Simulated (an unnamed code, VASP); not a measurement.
# One calculation of K, two programs

```
K
1.0
     4.66686    0.00000    0.00000
    -2.33343    4.04162    0.00000
     0.00000    0.00000    7.43921
K
2
Direct
  0.33333 0.66667 0.25000
  0.66667 0.33333 0.75000
```

Alike in both runs: functional PBEsol; k mesh 6 × 6 × 4; occupations gaussian, width 0.1 eV; no spin polarisation.

The unnamed code relaxed the structure, and its values are those at the end. VASP's run is a single point on that final structure, the one shown.

|  | VASP | unnamed code |
| --- | --- | --- |
| version | VASP 6.6.1 | unnamed code |
| potentials or method | VASP PAW PBE potentials, release 64 (K_sv) | scalar-relativistic, plane waves, PAW |
| plane-wave cutoff (eV) | 520 | 420 |
| valence electrons in the cell | 18 | 18 |

```tsv
	VASP	unnamed code	unnamed code less VASP
gap on the k mesh at the Fermi level (eV)	none	none	-
pressure (GPa)	0.0	0.1	+0.01
```

VASP's potentials were made for PBE, not for PBEsol. A gap of «none» marks a metal or a gap that the smearing closes. With one functional, cell and mesh, what is left measures potentials, basis and numerics.

Time and hardware:

- unnamed code: 12 s of wall time on 1 thread of an Intel Xeon Platinum 8488C (Sapphire Rapids), started by `dft run input.yaml --threads 1 --pin off --max-ram 2560MiB --backend cpu --events-out ev --progress --plain --runs-dir out`.

Each run was timed once on a host shared with other jobs, which can slow it. The unnamed code's time covers its whole relaxation, of 12 steps. The unnamed code was a development build. These times show the scale of the cost.
